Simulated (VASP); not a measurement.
# LaHg2 (P6/mmm) in VASP: notebook, part 2 of 2

VASP 6.6.1.

### Step 4. Electric field gradients, LDA (26.35 Å³/atom)

This run uses another cell than the first one, of 26.35 Å³/atom.

Contents of INCAR:

```
ALGO = Normal
EDIFF = 1E-8
ENCUT = 520
ISIF = 2
ISMEAR = -1
LASPH = T
LCHARG = F
LEFG = T
LREAL = F
LWAVE = F
NBANDS = 24
NELM = 80
PREC = Accurate
SIGMA = 0.08
```

Contents of KPOINTS:

```
k-points
0
Gamma
  8 8 9
```

Contents of POSCAR:

```
LaHg2
1.0
    4.9908336714      0.0000000000      0.0000000000
   -2.4954168357      4.3221887455      0.0000000000
    0.0000000000      0.0000000000      3.6641066628
La Hg
1 2
Direct
    0.0000000000      0.0000000000      0.0000000000
    0.3333333333      0.6666666667      0.5000000000
    0.6666666667      0.3333333333      0.5000000000
```

Potentials or basis: VASP PAW LDA potentials, release 64 (La, Hg).

On the command line:

```bash
$ cat potpaw_LDA.64/La/POTCAR potpaw_LDA.64/Hg/POTCAR > POTCAR
$ mpirun -np 1 vasp_std > vasp.out
```

OUTCAR:

```text
EDIFF = 1E-8
   ENCUT = 520
   ISIF = 2
   ISMEAR = -1
   LASPH = T
   LREAL = F
   NELM = 80
   PREC = Accurate

 ion  position               nearest neighbor table
   1  0.000  0.000  0.000-   2 3.41   3 3.41   2 3.41   3 3.41   3 3.41   3 3.41   2 3.41   2 3.41
                             3 3.41   3 3.41   2 3.41   2 3.41
   2  0.333  0.667  0.500-   3 2.88   3 2.88   3 2.88   1 3.41   1 3.41   1 3.41   1 3.41   1 3.41
                             1 3.41
   3  0.667  0.333  0.500-   2 2.88   2 2.88   2 2.88   1 3.41   1 3.41   1 3.41   1 3.41   1 3.41
                             1 3.41

  LATTYP: Found a hexagonal cell.
 ALAT       =     4.9908336714
 C/A-ratio  =     0.7341672562

  Lattice vectors:
[... 873 lines left out ...]
 ion       V_xx      V_yy      V_zz      V_xy      V_xz      V_yz
---------------------------------------------------------------------
   1     -33.182   -33.182    66.364     0.000     0.000    -0.000
   2    -152.606  -152.606   305.212    -0.000     0.000    -0.000
   3    -152.606  -152.606   305.212    -0.000     0.000     0.000
---------------------------------------------------------------------

 Electric field gradients after diagonalization (V/A^2)
 (convention: |V_zz| > |V_xx| > |V_yy|)
----------------------------------------------------------------------
 ion       V_xx      V_yy      V_zz     asymmetry (V_yy - V_xx)/ V_zz
----------------------------------------------------------------------
   1     -33.182   -33.181    66.364       0.000
   2    -152.606  -152.606   305.212       0.000
   3    -152.606  -152.606   305.212       0.000
----------------------------------------------------------------------

           NMR quadrupolar parameters

 Cq : quadrupolar parameter    Cq=e*Q*V_zz/h
 eta: asymmetry parameters     (V_yy - V_xx)/ V_zz
 Q  : nuclear electric quadrupole moment in mb (millibarn)
----------------------------------------------------------------------
 ion       Cq(MHz)       eta       Q (mb)
----------------------------------------------------------------------
   1       0.160       0.000       1.000
   2       0.738       0.000       1.000
   3       0.738       0.000       1.000
----------------------------------------------------------------------
```

OSZICAR:

```text
N       E                     dE             d eps       ncg     rms          rms(c)
DAV:   1     0.302808320763E+03    0.30281E+03   -0.14692E+04  2520   0.205E+03
DAV:   2     0.340429815276E+02   -0.26877E+03   -0.23551E+03  2800   0.333E+02
DAV:   3    -0.752120518148E+01   -0.41564E+02   -0.39936E+02  3416   0.136E+02
DAV:   4    -0.102566524160E+02   -0.27354E+01   -0.25783E+01  4040   0.320E+01
DAV:   5    -0.103554331001E+02   -0.98781E-01   -0.98439E-01  3120   0.538E+00    0.625E+00
DAV:   6    -0.939341499741E+01    0.96202E+00   -0.92207E+00  4136   0.228E+01    0.529E+00
DAV:   7    -0.934742802255E+01    0.45987E-01   -0.50668E-01  3640   0.730E+00    0.301E+00
DAV:   8    -0.932798322191E+01    0.19445E-01   -0.23585E-01  3544   0.298E+00    0.398E-01
DAV:   9    -0.932234830990E+01    0.56349E-02   -0.19858E-02  4024   0.103E+00    0.240E-01
DAV:  10    -0.931996189224E+01    0.23864E-02   -0.13809E-02  3536   0.724E-01    0.482E-02
DAV:  11    -0.931997561840E+01   -0.13726E-04   -0.47892E-04  3800   0.144E-01    0.232E-02
DAV:  12    -0.931998155906E+01   -0.59407E-05   -0.93222E-05  4104   0.626E-02    0.131E-02
DAV:  13    -0.931997625055E+01    0.53085E-05   -0.27647E-05  3520   0.370E-02    0.185E-03
DAV:  14    -0.931997627299E+01   -0.22438E-07   -0.17681E-06  3624   0.768E-03    0.763E-04
DAV:  15    -0.931997627151E+01    0.14857E-08   -0.19147E-07  3912   0.293E-03    0.262E-04
DAV:  16    -0.931997627031E+01    0.11923E-08   -0.73234E-09  2184   0.655E-04
   1 F= -.93199763E+01 E0= -.92931791E+01  d E =-.535944E-01
```

stdout:

```text
POSCAR found type information on POSCAR LaHg
 POSCAR found :  2 types and       3 ions
 scaLAPACK will be used
 LDA part: xc-table for (Slater(with rela. corr.)+CA(PZ))
 , standard interpolation
 POSCAR, INCAR and KPOINTS ok, starting setup
 FFT: planning ... GRIDC
 FFT: planning ... GRID_SOFT
 FFT: planning ... GRID
 WAVECAR not read
 entering main loop
ion   1

ion   2

ion   3
```

Wall time 53 s (1 thread of Intel Xeon 6975P-C (Granite Rapids), shared host); peak memory 0.24 GiB.

Results:

```
Free energy                             : -9.3200 eV
Pressure                                : -3.8 GPa
Band gap on the k mesh                  : zero (an odd number of electrons rules out a gap without spin polarisation)
Largest electric field gradient by atom : La +66.4; Hg +305.2 V/Å²
```

Stress tensor (GPa, compression positive):
```
-3.54  0.00  0.00
 0.00 -3.54  0.00
 0.00  0.00 -4.21
```

Electric field gradients, principal values (V/Å²):
| atom | least | middle | greatest (by size) |
| --- | --- | --- | --- |
| 1 La | -33.181 | -33.182 | 66.364 |
| 2 Hg | -152.606 | -152.606 | 305.212 |
| 3 Hg | -152.606 | -152.606 | 305.212 |

Caveat: the cell stands under tension; without QUAD_EFG the Cq values of the log hold for a quadrupole moment of 1 mb, not for the nuclei; spin-orbit coupling is left out, which moves the levels of the heavy elements.

### Step 5. Electric field gradients, LDA (26.35 Å³/atom)

This run uses another cell than the first one, of 26.35 Å³/atom.

Contents of INCAR:

```
PREC = Accurate
ENCUT = 520
EDIFF = 1E-8
ISMEAR = -1
SIGMA = 0.08
LREAL = F
LASPH = T
NELM = 60
ALGO = Normal
ISIF = 2
LWAVE = F
LCHARG = F
GGA = CA
LEFG = T
NBANDS = 24
```

Contents of KPOINTS:

```
Automatic mesh
0
Gamma
  8 8 9
```

POSCAR is that of step 4.

Potentials or basis: VASP PAW LDA potentials, release 64 (La, Hg).

On the command line:

```bash
$ cat potpaw_LDA.64/La/POTCAR potpaw_LDA.64/Hg/POTCAR > POTCAR
$ mpirun -np 1 vasp_std > vasp.out
```

OUTCAR:

```text
PREC = Accurate
   ENCUT = 520
   EDIFF = 1E-8
   ISMEAR = -1
   LREAL = F
   LASPH = T
   NELM = 60
   ISIF = 2
   GGA = CA

 ion  position               nearest neighbor table
   1  0.000  0.000  0.000-   2 3.41   3 3.41   2 3.41   3 3.41   3 3.41   3 3.41   2 3.41   2 3.41
                             3 3.41   3 3.41   2 3.41   2 3.41
   2  0.333  0.667  0.500-   3 2.88   3 2.88   3 2.88   1 3.41   1 3.41   1 3.41   1 3.41   1 3.41
                             1 3.41
   3  0.667  0.333  0.500-   2 2.88   2 2.88   2 2.88   1 3.41   1 3.41   1 3.41   1 3.41   1 3.41
                             1 3.41

  LATTYP: Found a hexagonal cell.
[... 876 lines left out ...]
---------------------------------------------------------------------
 ion       V_xx      V_yy      V_zz      V_xy      V_xz      V_yz
---------------------------------------------------------------------
   1     -33.182   -33.182    66.364     0.000     0.000    -0.000
   2    -152.606  -152.606   305.212    -0.000     0.000    -0.000
   3    -152.606  -152.606   305.212    -0.000     0.000     0.000
---------------------------------------------------------------------

 Electric field gradients after diagonalization (V/A^2)
 (convention: |V_zz| > |V_xx| > |V_yy|)
----------------------------------------------------------------------
 ion       V_xx      V_yy      V_zz     asymmetry (V_yy - V_xx)/ V_zz
----------------------------------------------------------------------
   1     -33.182   -33.181    66.364       0.000
   2    -152.606  -152.606   305.212       0.000
   3    -152.606  -152.606   305.212       0.000
----------------------------------------------------------------------

           NMR quadrupolar parameters

 Cq : quadrupolar parameter    Cq=e*Q*V_zz/h
 eta: asymmetry parameters     (V_yy - V_xx)/ V_zz
 Q  : nuclear electric quadrupole moment in mb (millibarn)
----------------------------------------------------------------------
 ion       Cq(MHz)       eta       Q (mb)
----------------------------------------------------------------------
   1       0.160       0.000       1.000
   2       0.738       0.000       1.000
   3       0.738       0.000       1.000
----------------------------------------------------------------------
```

It took 53 s on 1 thread of Intel Xeon 6975P-C (Granite Rapids), shared host; peak memory 0.24 GiB.

What came out:

```yaml
Free_energy: -9.3200 eV
Pressure: -3.8 GPa
Band_gap_on_the_k_mesh: zero (an odd number of electrons rules out a gap without spin polarisation)
Largest_electric_field_gradient_by_atom: La +66.4; Hg +305.2 V/Å²
```

Electric field gradients, principal values (V/Å²):
| atom | least | middle | greatest (by size) |
| --- | --- | --- | --- |
| 1 La | -33.181 | -33.182 | 66.364 |
| 2 Hg | -152.606 | -152.606 | 305.212 |
| 3 Hg | -152.606 | -152.606 | 305.212 |

Caveat: the cell stands under tension; without QUAD_EFG the Cq values of the log hold for a quadrupole moment of 1 mb, not for the nuclei; spin-orbit coupling is left out, which moves the levels of the heavy elements.

### Step 6. Electric field gradients, LDA (27.38 Å³/atom)

This run uses another cell than the first one, of 27.38 Å³/atom.

Contents of INCAR:

```
SYSTEM = LaHg2
ALGO = Normal ; EDIFF = 1E-8
ENCUT = 520 ; GGA = CA
ISIF = 2 ; ISMEAR = -1
LASPH = .True. ; LCHARG = .False.
LEFG = .True. ; LREAL = .False.
LWAVE = .False. ; NBANDS = 24
NELM = 60 ; PREC = Accurate
SIGMA = 0.08
```

Contents of KPOINTS:

```
k-points
0
Gamma
  8 8 9
  0 0 0
```

Contents of POSCAR:

```
LaHg2
1.0
    5.0552386287      0.0000000000      0.0000000000
   -2.5276193144      4.3779650747      0.0000000000
    0.0000000000      0.0000000000      3.7113906736
La Hg
1 2
Direct
    0.0000000000      0.0000000000      0.0000000000
    0.3333333333      0.6666666667      0.5000000000
    0.6666666667      0.3333333333      0.5000000000
```

Potentials or basis: VASP PAW LDA potentials, release 64 (La, Hg).

On the command line:

```bash
$ cat potpaw_LDA.64/La/POTCAR potpaw_LDA.64/Hg/POTCAR > POTCAR
$ mpirun -np 1 vasp_std > vasp.out
```

OUTCAR:

```text
SYSTEM = LaHg2
   EDIFF = 1E-8
   ENCUT = 520
   GGA = CA
   ISIF = 2
   ISMEAR = -1
   LASPH = .True.
   LREAL = .False.
   NELM = 60
   PREC = Accurate

 ion  position               nearest neighbor table
   1  0.000  0.000  0.000-   2 3.46   3 3.46   2 3.46   3 3.46   3 3.46   3 3.46   2 3.46   2 3.46
                             3 3.46   3 3.46   2 3.46   2 3.46
   2  0.333  0.667  0.500-   3 2.92   3 2.92   3 2.92   1 3.46   1 3.46   1 3.46   1 3.46   1 3.46
                             1 3.46
   3  0.667  0.333  0.500-   2 2.92   2 2.92   2 2.92   1 3.46   1 3.46   1 3.46   1 3.46   1 3.46
                             1 3.46

  LATTYP: Found a hexagonal cell.
 ALAT       =     5.0552386287
 C/A-ratio  =     0.7341672562

  Lattice vectors:

 A1 = (   5.0552386287,   0.0000000000,   0.0000000000)
 A2 = (  -2.5276193144,   4.3779650747,   0.0000000000)
 A3 = (   0.0000000000,   0.0000000000,   3.7113906736)

Analysis of symmetry for initial positions (statically):
=====================================================================
 Subroutine PRICEL returns:
 Original cell was already a primitive cell.

 Routine SETGRP: Setting up the symmetry group for a
 hexagonal supercell.

 Subroutine GETGRP returns: Found 24 space group operations
 (whereof 24 operations were pure point group operations)
 out of a pool of 24 trial point group operations.

The static configuration has the point symmetry D_6h.

Analysis of symmetry for dynamics (positions and initial velocities):
=====================================================================
 Subroutine PRICEL returns:
 Original cell was already a primitive cell.

 Routine SETGRP: Setting up the symmetry group for a
 hexagonal supercell.

[... 162 lines left out ...]
  band No.  band energies     occupation
      1     -27.8125      2.00000
      2     -11.5450      2.00000
      3     -11.5450      2.00000
      4     -11.1532      2.00000
      5      -3.0426      2.00000
      6      -2.2615      2.00000
[... 637 lines left out ...]
     23       6.6993      0.00000
     24       6.7381      0.00000

 [... further k-points ...]
[... 5 lines left out ...]
  --------------------------------------------------------------------------------------
  -------------------------------------------------------------------------------------
  Total       -2.9852255     -2.9852255     -2.8170646      0.0000000     -0.0000000      0.0000000
  in kB      -58.2287006    -58.2287006    -54.9486162      0.0000000     -0.0000000      0.0000000
  external PRESSURE =     -57.1353391 kB  Pullay stress =       0.0000000 kB

 VOLUME and BASIS-vectors are now :
 -----------------------------------------------------------------------------
  energy-cutoff  :      520.00
  volume of cell :       82.14
      direct lattice vectors                 reciprocal lattice vectors
     5.055238629  0.000000000  0.000000000     0.197814599  0.114208312  0.000000000
    -2.527619314  4.377965075  0.000000000     0.000000000  0.228416623  0.000000000
     0.000000000  0.000000000  3.711390674     0.000000000  0.000000000  0.269440781

 POSITION                                       TOTAL-FORCE (eV/Angst)
 -----------------------------------------------------------------------------------
      0.00000      0.00000      0.00000         0.000000      0.000000      0.000000
     -0.00000      2.91864      1.85570         0.000000      0.000000     -0.000000
      2.52762      1.45932      1.85570        -0.000000      0.000000      0.000000
 -----------------------------------------------------------------------------------
    total drift:                               -0.000000      0.000000      0.000000

  FREE ENERGIE OF THE ION-ELECTRON SYSTEM (eV)
  ---------------------------------------------------
  free  energy   TOTEN  =        -9.2287431381 eV

  energy  without entropy=       -9.1742764285  energy(sigma->0) =       -9.20150978

 Electric field gradients (V/A^2)
---------------------------------------------------------------------
 ion       V_xx      V_yy      V_zz      V_xy      V_xz      V_yz
---------------------------------------------------------------------
   1     -26.369   -26.369    52.737     0.000     0.000     0.000
   2    -143.651  -143.651   287.302    -0.000     0.000    -0.000
   3    -143.651  -143.651   287.302    -0.000     0.000     0.000
---------------------------------------------------------------------

 Electric field gradients after diagonalization (V/A^2)
 (convention: |V_zz| > |V_xx| > |V_yy|)
----------------------------------------------------------------------
 ion       V_xx      V_yy      V_zz     asymmetry (V_yy - V_xx)/ V_zz
----------------------------------------------------------------------
   1     -26.369   -26.368    52.737       0.000
   2    -143.651  -143.651   287.302       0.000
   3    -143.651  -143.651   287.302       0.000
----------------------------------------------------------------------

           NMR quadrupolar parameters

 Cq : quadrupolar parameter    Cq=e*Q*V_zz/h
 eta: asymmetry parameters     (V_yy - V_xx)/ V_zz
 Q  : nuclear electric quadrupole moment in mb (millibarn)
----------------------------------------------------------------------
 ion       Cq(MHz)       eta       Q (mb)
----------------------------------------------------------------------
   1       0.128       0.000       1.000
   2       0.695       0.000       1.000
   3       0.695       0.000       1.000
----------------------------------------------------------------------
```

stdout:

```text
POSCAR found type information on POSCAR LaHg
 POSCAR found :  2 types and       3 ions
 scaLAPACK will be used
 LDA part: xc-table for (Slater(with rela. corr.)+CA(PZ))
 , standard interpolation
 POSCAR, INCAR and KPOINTS ok, starting setup
 FFT: planning ... GRIDC
 FFT: planning ... GRID_SOFT
 FFT: planning ... GRID
 WAVECAR not read
 entering main loop
ion   1

ion   2

ion   3
```

Run time: 46 s. Hardware: 1 thread of Intel Xeon 6975P-C (Granite Rapids), shared host; peak memory 0.24 GiB.

What came out:

| Quantity | Value |
| --- | --- |
| Free energy | -9.2287 eV |
| Pressure | -5.7 GPa |
| Band gap on the k mesh | zero (an odd number of electrons rules out a gap without spin polarisation) |
| Largest electric field gradient by atom | La +52.7; Hg +287.3 V/Å² |

Levels at points of the mesh, in eV from the Fermi level:
| k point | band 14 | band 15 | band 16 | band 17 | band 18 | band 19 | band 20 | band 21 |
| --- | --- | --- | --- | --- | --- | --- | --- | --- |
| (0.00, 0.00, 0.00) | -6.74 | -6.74 | -0.93 | -0.93 | -0.60 | -0.18 | 1.23 | 1.23 |
| (0.50, 0.00, 0.00) | -6.51 | -5.19 | -5.12 | -0.45 | -0.11 | 1.24 | 1.29 | 1.40 |

Electric field gradients, principal values (V/Å²):
```csv
atom,least,middle,greatest (by size)
1 La,-26.368,-26.369,52.737
2 Hg,-143.651,-143.651,287.302
3 Hg,-143.651,-143.651,287.302
```

Caveat: the cell stands under tension; without QUAD_EFG the Cq values of the log hold for a quadrupole moment of 1 mb, not for the nuclei; spin-orbit coupling is left out, which moves the levels of the heavy elements.

### Step 7. The runs side by side

| cell | gap on the mesh (eV) | pressure (GPa) |
| --- | --- | --- |
| a = 4.958, b = 4.958, c = 3.676 Å, angles 90.0, 90.0, 120.0°, 3 atoms | none | -3.0 |
| a = 4.991, b = 4.991, c = 3.664 Å, angles 90.0, 90.0, 120.0°, 3 atoms | none | -3.8 |
| a = 5.055, b = 5.055, c = 3.711 Å, angles 90.0, 90.0, 120.0°, 3 atoms | none | -5.7 |

Alike in all rows: task electric field gradients; level LDA; potentials or basis VASP PAW LDA potentials, release 64 (La, Hg); no spin polarisation; k mesh 8 × 8 × 9; cutoff (eV) 520; smearing fermi-dirac 0.08 eV.

Caveats: spin-orbit coupling is left out, which moves the levels of the heavy elements; the cell stands under tension (at least some runs).

Total energies depend on the potentials used, so only differences within one code and one set of settings carry meaning.
